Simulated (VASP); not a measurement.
# Mg7Se (Im-3m) in VASP: notebook

Runs on Mg7Se. Level: PBE. Tasks: relaxation of cell and atoms, single point.

All numbers are computed with VASP 6.6.1; they aren't measurements. Logs are shortened: lines on timing, memory, paths and dates and some standing lists are left out, and cuts for length are marked.

### Step 1. The cell of the first run

The structure is cubic, space group Im-3m (No. 229). Conventional cell: a = 7.112 Å, b = 7.112 Å, c = 7.112 Å, α = 90.00°, β = 90.00°, γ = 90.00°. Mg (site symmetry 4/mmm) has 12 Mg at 3.08 to 3.56 Å and 2 Se at 3.56 Å within 4.1 Å. Within 4.1 Å of Mg (site symmetry -3m) lie 12 Mg at 3.08 to 3.56 Å and 2 Se at 3.08 Å. Se (site symmetry m-3m) has 14 Mg at 3.08 to 3.56 Å within 4.1 Å.

### Step 2. Relaxation of cell and atoms, PBE

INCAR reads:

```
SYSTEM = Mg7Se
PREC     = Accurate       ! precision mode
ENCUT    = 600            ! plane-wave cutoff, eV
EDIFF    = 1E-7           ! SCF threshold, eV
ISMEAR   = 0              ! smearing method
SIGMA    = 0.1            ! smearing width, eV
LREAL    = .False.        ! projectors in reciprocal space
LASPH    = .True.         ! aspherical terms in the spheres
NELM     = 60             ! most SCF steps
ALGO     = Normal         ! electronic algorithm
ISIF     = 3              ! what is computed and relaxed
LWAVE    = .False.        ! write WAVECAR
LCHARG   = .False.        ! write CHGCAR
GGA      = PE             ! functional
IBRION   = 2              ! ionic algorithm
NSW      = 100            ! ionic steps
EDIFFG   = -0.01          ! ionic threshold
```

KPOINTS reads:

```
Automatic mesh
0
Gamma
  6 6 6
  0 0 0
```

POSCAR reads:

```
Mg7Se
1.0
   -3.5561109606      3.5561109606      3.5561109606
    3.5561109606     -3.5561109606      3.5561109606
    3.5561109606      3.5561109606     -3.5561109606
Mg Se
7 1
Direct
    0.0000000000      0.5000000000      0.5000000000
    0.5000000000      0.5000000000      0.5000000000
    0.5000000000      0.0000000000      0.5000000000
    0.0000000000      0.5000000000      0.0000000000
    0.5000000000      0.5000000000      0.0000000000
    0.5000000000      0.0000000000      0.0000000000
    0.0000000000      0.0000000000      0.5000000000
    0.0000000000      0.0000000000      0.0000000000
```

Potentials or basis: VASP PAW PBE potentials, release 64 (Mg, Se).

Run with:

```
$ cat potpaw_PBE.64/Mg/POTCAR potpaw_PBE.64/Se/POTCAR > POTCAR
$ mpirun -np 1 vasp_std > vasp.out
```

OUTCAR:

```text
SYSTEM = Mg7Se
   PREC = Accurate
   ENCUT = 600
   EDIFF = 1E-7
   ISMEAR = 0
   LREAL = .False.
   LASPH = .True.
   NELM = 60
   ISIF = 3
   GGA = PE
   IBRION = 2
   NSW = 100
   EDIFFG = -0.01

 ion  position               nearest neighbor table
   1  0.000  0.500  0.500-   2 3.08   4 3.08   6 3.08   7 3.08   4 3.08   7 3.08   2 3.08   6 3.08
                             3 3.56   5 3.56   3 3.56   5 3.56
   2  0.500  0.500  0.500-   1 3.08   3 3.08   5 3.08   8 3.08   5 3.08   3 3.08   1 3.08   8 3.08
                             7 3.56   6 3.56   4 3.56   4 3.56   7 3.56   6 3.56
   3  0.500  0.000  0.500-   2 3.08   4 3.08   6 3.08   7 3.08   6 3.08   2 3.08   7 3.08   4 3.08
                             5 3.56   1 3.56   1 3.56   5 3.56
   4  0.000  0.500  0.000-   1 3.08   3 3.08   5 3.08   8 3.08   1 3.08   8 3.08   5 3.08   3 3.08
                             7 3.56   7 3.56   2 3.56   2 3.56   6 3.56   6 3.56
   5  0.500  0.500  0.000-   2 3.08   4 3.08   6 3.08   7 3.08   2 3.08   6 3.08   4 3.08   7 3.08
                             3 3.56   3 3.56   1 3.56   1 3.56
   6  0.500  0.000  0.000-   1 3.08   3 3.08   5 3.08   8 3.08   3 3.08   5 3.08   8 3.08   1 3.08
                             7 3.56   2 3.56   4 3.56   7 3.56   4 3.56   2 3.56
   7  0.000  0.000  0.500-   1 3.08   3 3.08   5 3.08   8 3.08   8 3.08   1 3.08   3 3.08   5 3.08
                             6 3.56   4 3.56   4 3.56   6 3.56   2 3.56   2 3.56
   8  0.000  0.000  0.000-   2 3.08   4 3.08   6 3.08   7 3.08   7 3.08   4 3.08   6 3.08   2 3.08

  LATTYP: Found a body centered cubic cell.
 ALAT       =     7.1122219212

  Lattice vectors:

 A1 = (  -3.5561109606,   3.5561109606,   3.5561109606)
 A2 = (   3.5561109606,  -3.5561109606,   3.5561109606)
 A3 = (   3.5561109606,   3.5561109606,  -3.5561109606)

Analysis of symmetry for initial positions (statically):
=====================================================================
 Subroutine PRICEL returns:
 Original cell was already a primitive cell.

 Routine SETGRP: Setting up the symmetry group for a
 body centered cubic supercell.

 Subroutine GETGRP returns: Found 48 space group operations
 (whereof 48 operations were pure point group operations)
 out of a pool of 48 trial point group operations.

The static configuration has the point symmetry O_h .

Analysis of symmetry for dynamics (positions and initial velocities):
=====================================================================
 Subroutine PRICEL returns:
 Original cell was already a primitive cell.

 Routine SETGRP: Setting up the symmetry group for a
 body centered cubic supercell.

 Subroutine GETGRP returns: Found 48 space group operations
 (whereof 48 operations were pure point group operations)
 out of a pool of 48 trial point group operations.

The dynamic configuration has the point symmetry O_h .

 Subroutine INISYM returns: Found 48 space group operations
 (whereof 48 operations are pure point group operations),
 and found     1 'primitive' translations

----------------------------------------------------------------------------------------

                                     Primitive cell

  volume of cell :     179.8813

  direct lattice vectors                    reciprocal lattice vectors
    -3.556110961  3.556110961  3.556110961     0.000000000  0.140603037  0.140603037
     3.556110961 -3.556110961  3.556110961     0.140603037  0.000000000  0.140603037
     3.556110961  3.556110961 -3.556110961     0.140603037  0.140603037  0.000000000

  length of vectors
     6.159364861  6.159364861  6.159364861     0.198842721  0.198842721  0.198842721

  position of ions in fractional coordinates (direct lattice)
     0.000000000  0.500000000  0.500000000
     0.500000000  0.500000000  0.500000000
     0.500000000  0.000000000  0.500000000
     0.000000000  0.500000000  0.000000000
     0.500000000  0.500000000  0.000000000
     0.500000000  0.000000000  0.000000000
     0.000000000  0.000000000  0.500000000
     0.000000000  0.000000000  0.000000000

  ion indices of the primitive-cell ions
   primitive index   ion index
                 1           1
                 2           2
                 3           3
                 4           4
                 5           5
                 6           6
                 7           7
                 8           8

----------------------------------------------------------------------------------------

 KPOINTS: Automatic mesh

Automatic generation of k-mesh.
 Grid dimensions read from file:
 generate k-points for:    6    6    6

 Generating k-lattice:

  Cartesian coordinates                     Fractional coordinates (reciprocal lattice)
     0.000000000  0.023433839  0.023433839     0.166666667  0.000000000  0.000000000
     0.023433839  0.000000000  0.023433839     0.000000000  0.166666667  0.000000000
     0.023433839  0.023433839  0.000000000     0.000000000  0.000000000  0.166666667

  Length of vectors
     0.033140454  0.033140454  0.033140454

  Shift w.r.t. Gamma in fractional coordinates (k-lattice)
     0.000000000  0.000000000  0.000000000

 Subroutine IBZKPT returns following result:
 ===========================================

 Found     16 irreducible k-points:

 Following reciprocal coordinates:
            Coordinates               Weight
  0.000000  0.000000  0.000000      1.000000
  0.166667  0.000000  0.000000     12.000000
  0.333333  0.000000  0.000000     12.000000
  0.500000  0.000000  0.000000      6.000000
  0.166667  0.166667  0.000000     24.000000
  0.333333  0.166667  0.000000     48.000000
[... 8 lines left out ...]
  0.500000  0.500000  0.333333     12.000000
  0.500000  0.500000  0.500000      1.000000
   k-points           NKPTS =     16   k-points in BZ     NKDIM =     16   number of bands    NBANDS=     15
   number of dos      NEDOS =    301   number of ions     NIONS =      8
   total plane-waves  NPLWV = 125000
   dimension x,y,z NGX =    50 NGY =   50 NGZ =   50
   dimension x,y,z NGXF=   100 NGYF=  100 NGZF=  100
   ions per type =               7   1
   NGX,Y,Z   is equivalent  to a cutoff of  13.50, 13.50, 13.50 a.u.
   NGXF,Y,Z  is equivalent  to a cutoff of  26.99, 26.99, 26.99 a.u.
 SYSTEM =  Mg7Se
   PREC   = accura    normal or accurate (medium, high low for compatibility)
   ISTART =      0    job   : 0-new  1-cont  2-samecut
   ICHARG =      2    charge: 1-file 2-atom 10-const
   ISPIN  =      1    spin polarized calculation?
   LNONCOLLINEAR =      F non collinear calculations
   LSORBIT =      F    spin-orbit coupling
   LASPH  =      T    aspherical Exc in radial PAW
   ENCUT  =  600.0 eV  44.10 Ry    6.64 a.u.  12.30 12.30 12.30*2*pi/ulx,y,z
   NELM   =     60;   NELMIN=  2; NELMDL= -5     # of ELM steps
   EDIFF  = 0.1E-06   stopping-criterion for ELM
   LREAL  =      F    real-space projection
   EDIFFG = -.1E-01   stopping-criterion for IOM
   NSW    =    100    number of steps for IOM
   IBRION =      2    ionic relax: 0-MD 1-quasi-New 2-CG
   NFREE  =      1    steps in history (QN), initial steepest desc. (CG)
   ISIF   =      3    stress and relaxation
   ISYM   =      2    0-nonsym 1-usesym 2-fastsym
   POTIM  = 0.5000    time-step for ionic-motion
   TEBEG  =    0.0;   TEEND  =   0.0 temperature during run
   PSTRESS=    0.0 pullay stress
   NELECT =      20.0000    total number of electrons
   NUPDOWN=      -1.0000    fix difference up-down
   EMIN   =  10.00;   EMAX   =-10.00  energy-range for DOS
   EFERMI =   0.00;   METHOD = LEGACY
   ISMEAR =     0;   SIGMA  =   0.10  broadening in eV -4-tet -1-fermi 0-gaus
   EFERMI_NEDOS =   21; number of points for ismear=-14 and -15
   IALGO  =     38    algorithm
   IMIX   =      4    mixing-type and parameters
     AMIX     =   0.40;   BMIX     =  1.00
     AMIX_MAG =   1.60;   BMIX_MAG =  1.00
  volume/ion in A,a.u.               =      22.49       151.74
  Fermi-wavevector in a.u.,A,eV,Ry     =   0.787208  1.487608  8.431483  0.619697
  Thomas-Fermi vector in A             =   1.891902
   LORBIT       =      0    0 simple, 1 ext, 2 COOP (PROOUT), +10 PAW based schemes
   GGA     = PE    functional components
   LHFCALC =     F    Hartree Fock is set to
   AEXX    =    0.0000 exact exchange contribution
   IVDW    =     0    specifies the selected vdW correction
   LEPSILON=     F    determine dielectric tensor
   LRPA    =     F    only Hartree local field effects (RPA)
 conjugate gradient relaxation of ions
 non-spin polarized calculation
 Gauss-broadening in eV      SIGMA  =   0.10
  energy-cutoff  :      600.00
  volume of cell :      179.88
 maximum number of plane-waves:      6030
 NGX is ok and might be reduce to    50

 number of electron      20.0000000 magnetization

 Free energy of the ion-electron system (eV)
  ---------------------------------------------------
  ext. energy  EPLUGINS =         0.00000000
  ---------------------------------------------------
  free energy    TOTEN  =       -14.61276907 eV

  energy without entropy =      -14.58464426  energy(sigma->0) =      -14.59870667

 E-fermi :   3.2042     XC(G=0):  -8.7257

 val. band max:        3.1774049222   @ k =   0.1667   0.1667   0.0000
 cond. band min:       3.2276971193   @ k =   0.3333   0.1667   0.1667
 fundamental gap:      0.0502921971
 Fermi energy:         3.2041543751

 k-point     1 :       0.0000    0.0000    0.0000
  band No.  band energies     occupation
      1     -10.1534      2.00000
      2      -2.9377      2.00000
      3      -0.9286      2.00000
      4      -0.9286      2.00000
      5      -0.9286      2.00000
      6       1.5725      2.00000
      7       1.5725      2.00000
      8       1.5725      2.00000
      9       2.1541      2.00000
     10       2.1541      2.00000
     11       2.1541      2.00000
     12       2.1790      2.00000
     13       2.1790      2.00000
     14       5.2062      0.00000
[... 257 lines left out ...]
      2      -1.9864      2.00000
      3      -1.9864      2.00000
      4      -1.9864      2.00000
      5      -1.0051      2.00000
      6      -1.0051      2.00000
      7       1.8869      2.00000
      8       1.8869      2.00000
      9       1.8869      2.00000
     10       2.5716      2.00000
     11       4.2622      0.00000
     12       4.2622      0.00000
     13       4.2622      0.00000
     14       6.2009      0.00000
     15       6.5094      0.00000

------------------------ aborting loop because EDIFF is reached ----------------------------------------

  FORCE on cell =-STRESS in cart. coord.  units (eV):
  Direction    XX          YY          ZZ          XY          YZ          ZX
  --------------------------------------------------------------------------------------
  -------------------------------------------------------------------------------------
  Total        0.0643162      0.0643162      0.0643162      0.0000000      0.0000000     -0.0000000
  in kB        0.5728554      0.5728554      0.5728554      0.0000000      0.0000000     -0.0000000
  external PRESSURE =       0.5728554 kB  Pullay stress =       0.0000000 kB

 VOLUME and BASIS-vectors are now :
 -----------------------------------------------------------------------------
  energy-cutoff  :      600.00
  volume of cell :      179.88
      direct lattice vectors                 reciprocal lattice vectors
    -3.556110961  3.556110961  3.556110961     0.000000000  0.140603037  0.140603037
     3.556110961 -3.556110961  3.556110961     0.140603037  0.000000000  0.140603037
     3.556110961  3.556110961 -3.556110961     0.140603037  0.140603037  0.000000000

 POSITION                                       TOTAL-FORCE (eV/Angst)
 -----------------------------------------------------------------------------------
      3.55611      0.00000      0.00000         0.000000      0.000000     -0.000000
      1.77806      1.77806      1.77806        -0.000000      0.000000     -0.000000
      0.00000      3.55611      0.00000         0.000000      0.000000      0.000000
      1.77806     -1.77806      1.77806        -0.000000      0.000000     -0.000000
      0.00000      0.00000      3.55611        -0.000000     -0.000000      0.000000
     -1.77806      1.77806      1.77806         0.000000      0.000000      0.000000
      1.77806      1.77806     -1.77806         0.000000     -0.000000     -0.000000
      0.00000      0.00000      0.00000         0.000000     -0.000000      0.000000
 -----------------------------------------------------------------------------------
    total drift:                               -0.000000      0.000000     -0.000000

  FREE ENERGIE OF THE ION-ELECTRON SYSTEM (eV)
  ---------------------------------------------------
  free  energy   TOTEN  =       -14.6127690671 eV

  energy  without entropy=      -14.5846442642  energy(sigma->0) =      -14.59870667

 reached required accuracy - stopping structural energy minimisation
```

It took 91 s on 1 thread of Intel Xeon Platinum 8259CL at 2.50GHz (Skylake/Cascade Lake), shared host; peak memory 0.35 GiB.

Results:

| Item | Value |
| --- | --- |
| Free energy | -14.6128 eV |
| Pressure after relaxing | 0.1 GPa |
| Band gap on the k mesh | zero (bands 10 and 11 overlap by 1.21 eV) |

Final structure:
```cif
data_structure
_symmetry_space_group_name_H-M 'P 1'
_symmetry_Int_Tables_number 1
_cell_length_a 6.1594
_cell_length_b 6.1594
_cell_length_c 6.1594
_cell_angle_alpha 109.471
_cell_angle_beta 109.471
_cell_angle_gamma 109.471
_cell_volume 179.88
loop_
_atom_site_label
_atom_site_type_symbol
_atom_site_fract_x
_atom_site_fract_y
_atom_site_fract_z
_atom_site_occupancy
Mg1 Mg 0.00000 0.50000 0.50000 1
Mg2 Mg 0.50000 0.50000 0.50000 1
Mg3 Mg 0.50000 0.00000 0.50000 1
Mg4 Mg 0.00000 0.50000 0.00000 1
Mg5 Mg 0.50000 0.50000 0.00000 1
Mg6 Mg 0.50000 0.00000 0.00000 1
Mg7 Mg 0.00000 0.00000 0.50000 1
Se1 Se 0.00000 0.00000 0.00000 1
```

Caveat: the relaxation stopped at its first step, so nothing moved.

(Part 1 of 2 ends here.)

The gap in the log of VASP goes by the Fermi energy; the results here count the filled bands.